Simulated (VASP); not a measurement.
A run of VASP 6.6.1 is set up as follows.

INCAR

```
ALGO     = Normal         # electronic algorithm
EDIFF    = 1E-6           # SCF threshold, eV
ENCUT    = 520            # plane-wave cutoff, eV
GGA      = PE             # functional
GGA_COMPAT= False        
ISIF     = 2              # what is computed and relaxed
ISMEAR   = -1             # smearing method
LASPH    = True           # aspherical terms in the spheres
LCHARG   = True           # write CHGCAR
LELF     = True           # ELF
LREAL    = Auto         
LVHAR    = True         
LWAVE    = False          # write WAVECAR
NBANDS   = 87             # bands
NELECT   = 130.0        
NELM     = 120            # most SCF steps
PREC     = Accurate       # precision mode
SIGMA    = 0.01           # smearing width, eV
```

KPOINTS

```
k-points
0
Gamma
  1 1 1
```

File POSCAR:

```
ZrSi15C15
1.0
    6.1879230300      0.0000000600      0.0000000000
   -3.0939615600      5.3588985100      0.0000000000
    0.0000000000      0.0000000000     10.1287833600
Si Zr C
15 1 15
Direct
    0.3333968991      0.1820207974      0.9365389369
    0.0082891866      0.0024036655      0.7096456449
   -0.0166695781      0.0004075466      0.1842344666
    0.3407712182      0.6769680323      0.9384048076
    0.0998124922      0.7835401223      0.4454847971
    0.0243836003      0.4955723632      0.6956266858
   -0.0008973317      0.5031657149      0.1900262777
    0.8295203955      0.1707087657      0.9427236876
    0.6996058094      0.3127372080      0.4315731559
    0.5028803796      0.0109468335      0.6869198158
    0.4785865774      0.0056606728      0.1839363064
    0.8470799238      0.6722511991      0.9465113093
    0.5587553096      0.7851693699      0.4127979493
    0.5638177244      0.5532530539      0.6915663758
    0.4946663072      0.5054917471      0.1816303039
    0.2260973015      0.3006972391      0.4374435549
    0.3499809094      0.2010903877      0.7302398262
    0.1638185242      0.3288151449      0.2366683060
   -0.0016304900      0.0057287892     -0.0026921298
    0.3590426514      0.6808285269      0.7452205987
    0.1412307048      0.8340674829      0.2583303351
    0.0112131139      0.4535906016      0.5083778394
    0.0082495654      0.5043364778      0.0055827041
    0.8330371752      0.1629069758      0.7519929817
    0.6646210962      0.3371050892      0.2520084505
    0.4431786083      0.0099529732      0.4999374377
    0.4914019409      0.0119197948     -0.0053961071
    0.8816181673      0.6779771888      0.7654254933
    0.6417717588      0.8386850307      0.2334136210
    0.7689079870      0.7323424667      0.5154485800
    0.5096908093      0.5100620891     -0.0041569652
```

Potentials or basis: VASP PAW PBE potentials, release 64 (Si, Zr_sv, C).

The run is started by

```sh
$ cat potpaw_PBE.64/Si/POTCAR potpaw_PBE.64/Zr_sv/POTCAR potpaw_PBE.64/C/POTCAR > POTCAR
$ mpirun -np 1 vasp_gam > vasp.out
```

(1) What does it give for the largest force?

Answers

(1) 0.040 eV/Å.

Caveat: the k points lie up to 1.17 Å⁻¹ apart; the cell carries a net charge on a neutralising background, which shifts energy and pressure.

Timing: the PBE single point behind this (31 atoms in its input) took 2.7 min on one MPI rank of Intel Xeon 8259CL. The host was shared with other jobs, which can slow a run.
